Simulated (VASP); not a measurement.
# SbMo (rocksalt type) (Fm-3m) in VASP: further runs

The runs below take SbMo (rocksalt type) through relaxation of cell and atoms, with PBEsol.

All numbers are computed with VASP 6.6.1; they aren't measurements. Logs are shortened: lines on timing, memory, paths and dates and some standing lists are left out, and cuts for length are marked.

## Step 1: The cell of the first run

Symmetry: Fm-3m, No. 225, cubic system. Conventional cell: a = 4.894 Å, b = 4.894 Å, c = 4.894 Å, α = 90.00°, β = 90.00°, γ = 90.00°. Within 3.2 Å of Mo (site symmetry m-3m) lie 6 Sb at 2.45 Å. Sb (site symmetry m-3m) has 6 Mo at 2.45 Å within 3.2 Å.

## Step 2: Relaxation of cell and atoms, PBEsol, target pressure 93 GPa, at which the enthalpy is minimised

INCAR reads:

```
  PREC = Accurate
  ENCUT = 600
  EDIFF = 1E-6
  ISMEAR = -1
  SIGMA = 0.08
  LREAL = False
  LASPH = True
  NELM = 60
  ALGO = Normal
  ISIF = 3
  LWAVE = False
  LCHARG = False
  GGA = PS
  IBRION = 2
  NSW = 60
  EDIFFG = -0.005
  PSTRESS = 930.0
```

KPOINTS reads:

```
Automatic mesh
0
Gamma
  13 13 13
```

POSCAR reads:

```
SbMo
1.0
    0.0000000000      2.4471041006      2.4471041006
    2.4471041006      0.0000000000      2.4471041006
    2.4471041006      2.4471041006      0.0000000000
Mo Sb
1 1
Direct
    0.0000000000      0.0000000000      0.0000000000
    0.5000000000      0.5000000000      0.5000000000
```

Potentials or basis: VASP PAW PBE potentials, release 64 (Mo_sv, Sb).

Launch:

```sh
$ cat potpaw_PBE.64/Mo_sv/POTCAR potpaw_PBE.64/Sb/POTCAR > POTCAR
$ mpirun -np 1 vasp_std > vasp.out
```

OUTCAR:

```text
PREC = Accurate
   ENCUT = 600
   EDIFF = 1E-6
   ISMEAR = -1
   LREAL = False
   LASPH = True
   NELM = 60
   ISIF = 3
   GGA = PS
   IBRION = 2
   NSW = 60
   EDIFFG = -0.005
   PSTRESS = 930.0

 ion  position               nearest neighbor table
   1  0.000  0.000  0.000-   2 2.45   2 2.45   2 2.45   2 2.45   2 2.45   2 2.45
   2  0.500  0.500  0.500-   1 2.45   1 2.45   1 2.45   1 2.45   1 2.45   1 2.45

  LATTYP: Found a face centered cubic cell.
 ALAT       =     4.8942082012

  Lattice vectors:

 A1 = (   0.0000000000,   2.4471041006,   2.4471041006)
 A2 = (   2.4471041006,   0.0000000000,   2.4471041006)
 A3 = (   2.4471041006,   2.4471041006,   0.0000000000)

Analysis of symmetry for initial positions (statically):
=====================================================================
 Subroutine PRICEL returns:
 Original cell was already a primitive cell.

 Routine SETGRP: Setting up the symmetry group for a
 face centered cubic supercell.

 Subroutine GETGRP returns: Found 48 space group operations
 (whereof 48 operations were pure point group operations)
 out of a pool of 48 trial point group operations.

The static configuration has the point symmetry O_h .

Analysis of symmetry for dynamics (positions and initial velocities):
=====================================================================
 Subroutine PRICEL returns:
 Original cell was already a primitive cell.

 Routine SETGRP: Setting up the symmetry group for a
 face centered cubic supercell.

 Subroutine GETGRP returns: Found 48 space group operations
 (whereof 48 operations were pure point group operations)
 out of a pool of 48 trial point group operations.

The dynamic configuration has the point symmetry O_h .

 Subroutine INISYM returns: Found 48 space group operations
 (whereof 48 operations are pure point group operations),
 and found     1 'primitive' translations

----------------------------------------------------------------------------------------

                                     Primitive cell

  volume of cell :      29.3081

  direct lattice vectors                    reciprocal lattice vectors
     0.000000000  2.447104101  2.447104101    -0.204323143  0.204323143  0.204323143
     2.447104101  0.000000000  2.447104101     0.204323143 -0.204323143  0.204323143
     2.447104101  2.447104101  0.000000000     0.204323143  0.204323143 -0.204323143

  length of vectors
     3.460727808  3.460727808  3.460727808     0.353898064  0.353898064  0.353898064

  position of ions in fractional coordinates (direct lattice)
     0.000000000  0.000000000  0.000000000
     0.500000000  0.500000000  0.500000000

  ion indices of the primitive-cell ions
   primitive index   ion index
                 1           1
                 2           2

----------------------------------------------------------------------------------------

 KPOINTS: Automatic mesh

Automatic generation of k-mesh.
 Grid dimensions read from file:
 generate k-points for:   13   13   13

 Generating k-lattice:

  Cartesian coordinates                     Fractional coordinates (reciprocal lattice)
    -0.015717165  0.015717165  0.015717165     0.076923077  0.000000000  0.000000000
     0.015717165 -0.015717165  0.015717165     0.000000000  0.076923077  0.000000000
     0.015717165  0.015717165 -0.015717165     0.000000000  0.000000000  0.076923077

  Length of vectors
     0.027222928  0.027222928  0.027222928

  Shift w.r.t. Gamma in fractional coordinates (k-lattice)
     0.000000000  0.000000000  0.000000000

 Subroutine IBZKPT returns following result:
 ===========================================

 Found     84 irreducible k-points:

 Following reciprocal coordinates:
            Coordinates               Weight
  0.000000  0.000000  0.000000      1.000000
  0.076923  0.000000  0.000000      8.000000
  0.153846  0.000000  0.000000      8.000000
  0.230769  0.000000  0.000000      8.000000
  0.307692  0.000000  0.000000      8.000000
  0.384615  0.000000  0.000000      8.000000
[... 16 lines left out ...]
  0.384615  0.153846  0.000000     24.000000
  0.461538  0.153846  0.000000     24.000000
 [... further k-points ...]
   k-points           NKPTS =     84   k-points in BZ     NKDIM =     84   number of bands    NBANDS=     13
   number of dos      NEDOS =    301   number of ions     NIONS =      2
   total plane-waves  NPLWV =  21952
   dimension x,y,z NGX =    28 NGY =   28 NGZ =   28
   dimension x,y,z NGXF=    56 NGYF=   56 NGZF=   56
   ions per type =               1   1
   NGX,Y,Z   is equivalent  to a cutoff of  13.45, 13.45, 13.45 a.u.
   NGXF,Y,Z  is equivalent  to a cutoff of  26.90, 26.90, 26.90 a.u.
 SYSTEM =  unknown system
   PREC   = accura    normal or accurate (medium, high low for compatibility)
   ISTART =      0    job   : 0-new  1-cont  2-samecut
   ICHARG =      2    charge: 1-file 2-atom 10-const
   ISPIN  =      1    spin polarized calculation?
   LNONCOLLINEAR =      F non collinear calculations
   LSORBIT =      F    spin-orbit coupling
   LASPH  =      T    aspherical Exc in radial PAW
   ENCUT  =  600.0 eV  44.10 Ry    6.64 a.u.   6.91  6.91  6.91*2*pi/ulx,y,z
   NELM   =     60;   NELMIN=  2; NELMDL= -5     # of ELM steps
   EDIFF  = 0.1E-05   stopping-criterion for ELM
   LREAL  =      F    real-space projection
   EDIFFG = -.5E-02   stopping-criterion for IOM
   NSW    =     60    number of steps for IOM
   IBRION =      2    ionic relax: 0-MD 1-quasi-New 2-CG
   NFREE  =      1    steps in history (QN), initial steepest desc. (CG)
   ISIF   =      3    stress and relaxation
   ISYM   =      2    0-nonsym 1-usesym 2-fastsym
   POTIM  = 0.5000    time-step for ionic-motion
   TEBEG  =    0.0;   TEEND  =   0.0 temperature during run
   PSTRESS=  930.0 pullay stress
   NELECT =      19.0000    total number of electrons
   NUPDOWN=      -1.0000    fix difference up-down
   EMIN   =  10.00;   EMAX   =-10.00  energy-range for DOS
   EFERMI =   0.00;   METHOD = LEGACY
   ISMEAR =    -1;   SIGMA  =   0.08  broadening in eV -4-tet -1-fermi 0-gaus
   EFERMI_NEDOS =   21; number of points for ismear=-14 and -15
   IALGO  =     38    algorithm
   IMIX   =      4    mixing-type and parameters
     AMIX     =   0.40;   BMIX     =  1.00
     AMIX_MAG =   1.60;   BMIX_MAG =  1.00
  volume/ion in A,a.u.               =      14.65        98.89
  Fermi-wavevector in a.u.,A,eV,Ry     =   1.416871  2.677498 27.314007  2.007523
  Thomas-Fermi vector in A             =   2.538160
   LORBIT       =      0    0 simple, 1 ext, 2 COOP (PROOUT), +10 PAW based schemes
   GGA     = PS    functional components
   LHFCALC =     F    Hartree Fock is set to
   AEXX    =    0.0000 exact exchange contribution
   IVDW    =     0    specifies the selected vdW correction
   LEPSILON=     F    determine dielectric tensor
   LRPA    =     F    only Hartree local field effects (RPA)
 conjugate gradient relaxation of ions
 non-spin polarized calculation
  energy-cutoff  :      600.00
  volume of cell :       29.31
 maximum number of plane-waves:       992
   NGX = 13   NGY = 13   NGZ = 13

--------------------------------------- Ionic step        1  -------------------------------------------

 number of electron      19.0000000 magnetization

 Free energy of the ion-electron system (eV)
  ---------------------------------------------------
  ext. energy  EPLUGINS =         0.00000000
  ---------------------------------------------------
  free energy    TOTEN  =       -12.36884516 eV

  energy without entropy =      -12.32520231  energy(sigma->0) =      -12.34702374

------------------------ aborting loop because EDIFF is reached ----------------------------------------

  FORCE on cell =-STRESS in cart. coord.  units (eV):
  Direction    XX          YY          ZZ          XY          YZ          ZX
  --------------------------------------------------------------------------------------
  -------------------------------------------------------------------------------------
  Total       16.9160752     16.9160752     16.9160752      0.0000000      0.0000000     -0.0000000
  in kB      924.7468452    924.7468452    924.7468452      0.0000000      0.0000000     -0.0000000
  external PRESSURE =      -5.2531548 kB  Pullay stress =     930.0000000 kB

 VOLUME and BASIS-vectors are now :
 -----------------------------------------------------------------------------
  energy-cutoff  :      600.00
  volume of cell :       29.31
      direct lattice vectors                 reciprocal lattice vectors
     0.000000000  2.447104101  2.447104101    -0.204323143  0.204323143  0.204323143
     2.447104101  0.000000000  2.447104101     0.204323143 -0.204323143  0.204323143
     2.447104101  2.447104101  0.000000000     0.204323143  0.204323143 -0.204323143
[... 46 lines left out ...]
  FREE ENERGIE OF THE ION-ELECTRON SYSTEM (eV)
  ---------------------------------------------------
  free  energy   TOTEN  =       -12.2493324323 eV

  energy  without entropy=      -12.2061571491  energy(sigma->0) =      -12.22774479

  enthalpy is  TOTEN    =         4.6448124045 eV   P V=       16.8941448368

--------------------------------------- Ionic step        3  -------------------------------------------

 number of electron      19.0000000 magnetization

 Free energy of the ion-electron system (eV)
  ---------------------------------------------------
  ext. energy  EPLUGINS =         0.00000000
  ---------------------------------------------------
  free energy    TOTEN  =       -12.35038018 eV

  energy without entropy =      -12.30681042  energy(sigma->0) =      -12.32859530

 E-fermi :  15.8381     XC(G=0): -13.3999

 val. band max:       15.8169985724   @ k =  -0.3077   0.1538   0.0000
 cond. band min:      15.8742297384   @ k =  -0.4615   0.2308   0.0000
 fundamental gap:      0.0572311660
 Fermi energy:        15.8381396567

 k-point     1 :       0.0000    0.0000    0.0000
  band No.  band energies     occupation
      1     -44.6658      2.00000
      2     -18.9802      2.00000
      3     -18.9802      2.00000
      4     -18.9802      2.00000
      5       1.4231      2.00000
      6      13.4458      2.00000
      7      13.4458      2.00000
      8      13.4458      2.00000
      9      14.6019      2.00000
     10      14.6019      2.00000
     11      18.2612      0.00000
     12      18.2612      0.00000
     13      18.2612      0.00000

 k-point     2 :       0.0769    0.0000    0.0000
  band No.  band energies     occupation
      1     -44.6642      2.00000
      2     -18.9981      2.00000
      3     -18.9785      2.00000
      4     -18.9785      2.00000
      5       1.5650      2.00000
      6      13.1461      2.00000
      7      13.4233      2.00000
      8      13.4233      2.00000
      9      14.2550      2.00000
     10      14.2550      2.00000
     11      18.0656      0.00000
[... 339 lines left out ...]
 k-point    24 :       0.4615    0.1538    0.0000
  band No.  band energies     occupation
      1     -44.6361      2.00000
      2     -19.2394      2.00000
      3     -18.9947      2.00000
      4     -18.9865      2.00000
      5       4.8948      2.00000
      6       8.5084      2.00000
      7      10.6960      2.00000
      8      11.3185      2.00000
      9      14.9747      1.99996
     10      15.7960      1.25755
     11      17.1128      0.00000
     12      21.2024      0.00000
     13      21.4061      0.00000

 [... further k-points ...]

------------------------ aborting loop because EDIFF is reached ----------------------------------------

  FORCE on cell =-STRESS in cart. coord.  units (eV):
  Direction    XX          YY          ZZ          XY          YZ          ZX
  --------------------------------------------------------------------------------------
  -------------------------------------------------------------------------------------
  Total       16.9960433     16.9960433     16.9960433     -0.0000000     -0.0000000      0.0000000
  in kB      930.1309718    930.1309718    930.1309718     -0.0000000     -0.0000000      0.0000000
  external PRESSURE =       0.1309718 kB  Pullay stress =     930.0000000 kB

 VOLUME and BASIS-vectors are now :
 -----------------------------------------------------------------------------
  energy-cutoff  :      600.00
  volume of cell :       29.28
      direct lattice vectors                 reciprocal lattice vectors
     0.000000000  2.446215817  2.446215817    -0.204397338  0.204397338  0.204397338
     2.446215817 -0.000000000  2.446215817     0.204397338 -0.204397338  0.204397338
     2.446215817  2.446215817  0.000000000     0.204397338  0.204397338 -0.204397338

 POSITION                                       TOTAL-FORCE (eV/Angst)
 -----------------------------------------------------------------------------------
      0.00000      0.00000      0.00000         0.000000     -0.000000     -0.000000
      2.44622      2.44622      2.44622        -0.000000      0.000000      0.000000
 -----------------------------------------------------------------------------------
    total drift:                               -0.000000      0.000000      0.000000

  FREE ENERGIE OF THE ION-ELECTRON SYSTEM (eV)
  ---------------------------------------------------
  free  energy   TOTEN  =       -12.3503801787 eV

  energy  without entropy=      -12.3068104216  energy(sigma->0) =      -12.32859530

  enthalpy is  TOTEN    =         4.6432699154 eV   P V=       16.9936500940

 reached required accuracy - stopping structural energy minimisation
```

It took 45 s on 1 thread of Intel Xeon Platinum 8488C (Sapphire Rapids), shared host; peak memory 0.2 GiB.

What came out:

```yaml
Free_energy: -12.3504 eV
Relaxed_volume: 14.64 Å³/atom
Relaxed_cell: a = 3.459 Å, b = 3.459 Å, c = 3.459 Å, α = 60.00°, β = 60.00°, γ = 60.00°
Space_group_after_relaxing_to_0.1_Å: Fm-3m (No. 225)
Energy_change_on_relaxing_the_run_minimises_the_enthalpy: +9.2 meV/atom
Ionic_steps: 3
Pressure_after_relaxing: 93.0 GPa
Band_gap_on_the_k_mesh: zero (an odd number of electrons rules out a gap without spin polarisation)
```

The path:
```tsv
step	energy change (eV)	largest force (eV/Å)	pressure (GPa)	volume (Å³)
1	0.0000	0.0000	92.47	29.31
2	0.1195	0.0000	95.91	29.10
3	0.0185	0.0000	93.01	29.28
```

Final structure:
```
CELL_PARAMETERS angstrom
0.00000 2.44622 2.44622
2.44622 0.00000 2.44622
2.44622 2.44622 0.00000
ATOMIC_POSITIONS crystal
Mo 0.00000 0.00000 0.00000
Sb 0.50000 0.50000 0.50000
```

Levels at points of the mesh, in eV from the Fermi level:
```tsv
k point	band 6	band 7	band 8	band 9	band 10	band 11	band 12	band 13
(0.00, 0.00, 0.00)	-2.39	-2.39	-2.39	-1.24	-1.24	2.42	2.42	2.42
```

Caveat: the cell is relaxed towards a set pressure, so the run minimises the enthalpy, not the energy; the PAW data sets were made with another functional, which shifts forces and pressure a little; spin-orbit coupling is left out, which moves the levels of the heavy elements; an odd number of electrons without spin polarisation forces a metal; a magnetic or distorted state may lie lower.

## Step 3: Relaxation of cell and atoms, PBEsol, target pressure 93 GPa, at which the enthalpy is minimised

INCAR reads:

```
PREC     = Accurate       # precision mode
ENCUT    = 600            # plane-wave cutoff, eV
EDIFF    = 1E-6           # SCF threshold, eV
ISMEAR   = -1             # smearing method
SIGMA    = 0.08           # smearing width, eV
LREAL    = False          # projectors in reciprocal space
LASPH    = True           # aspherical terms in the spheres
NELM     = 80             # most SCF steps
ALGO     = Normal         # electronic algorithm
ISIF     = 3              # what is computed and relaxed
LWAVE    = False          # write WAVECAR
LCHARG   = False          # write CHGCAR
GGA      = PS             # functional
IBRION   = 2              # ionic algorithm
NSW      = 32             # ionic steps
EDIFFG   = -0.005         # ionic threshold
PSTRESS  = 930.0
```

KPOINTS reads:

```
regular mesh
0
Gamma
  13 13 13
```

POSCAR reads:

```
SbMo
1.0
    0.0000000000      2.4465098168      2.4465098168
    2.4465098168      0.0000000000      2.4465098168
    2.4465098168      2.4465098168      0.0000000000
Mo Sb
1 1
Direct
    0.0000000000      0.0000000000      0.0000000000
    0.5000000000      0.5000000000      0.5000000000
```

Potentials or basis: VASP PAW PBE potentials, release 64 (Mo_sv, Sb).

Launch:

```sh
$ cat potpaw_PBE.64/Mo_sv/POTCAR potpaw_PBE.64/Sb/POTCAR > POTCAR
$ mpirun -np 1 vasp_std > vasp.out
```

Run time: 46 s. Hardware: 1 thread of Intel Xeon Platinum 8488C (Sapphire Rapids), shared host; peak memory 0.19 GiB.

The run converged. Its results:

```yaml
Free_energy: -12.3504 eV
Relaxed_volume: 14.64 Å³/atom
Relaxed_cell: a = 3.459 Å, b = 3.459 Å, c = 3.459 Å, α = 60.00°, β = 60.00°, γ = 60.00°
Space_group_after_relaxing_to_0.1_Å: Fm-3m (No. 225)
Energy_change_on_relaxing_the_run_minimises_the_enthalpy: +3.0 meV/atom
Ionic_steps: 3
Pressure_after_relaxing: 93.0 GPa
Band_gap_on_the_k_mesh: zero (an odd number of electrons rules out a gap without spin polarisation)
```

The path:
```
step  energy change (eV)  largest force (eV/Å)  pressure (GPa)  volume (Å³)
   1              0.0000                0.0000           92.83        29.29
   2              0.0383                0.0000           93.90        29.22
   3              0.0061                0.0000           93.03        29.28
```

Final structure:
```yaml
crystal:
  lattice:
    - [0.00000, 2.44622, 2.44622]
    - [2.44622, 0.00000, 2.44622]
    - [2.44622, 2.44622, 0.00000]
  atoms:
    - { symbol: Mo, position: [0.00000, 0.00000, 0.00000] }
    - { symbol: Sb, position: [0.50000, 0.50000, 0.50000] }
```

Levels at points of the mesh, in eV from the Fermi level:
```csv
k point,band 7,band 8,band 9,band 10,band 11,band 12,band 13
"(0.00, 0.00, 0.00)",-2.39,-2.39,-1.24,-1.24,2.42,2.42,2.42
```

Caveat: the cell is relaxed towards a set pressure, so the run minimises the enthalpy, not the energy; the PAW data sets were made with another functional, which shifts forces and pressure a little; spin-orbit coupling is left out, which moves the levels of the heavy elements; an odd number of electrons without spin polarisation forces a metal; a magnetic or distorted state may lie lower.

The gap in the log of VASP goes by the Fermi energy; the results here count the filled bands.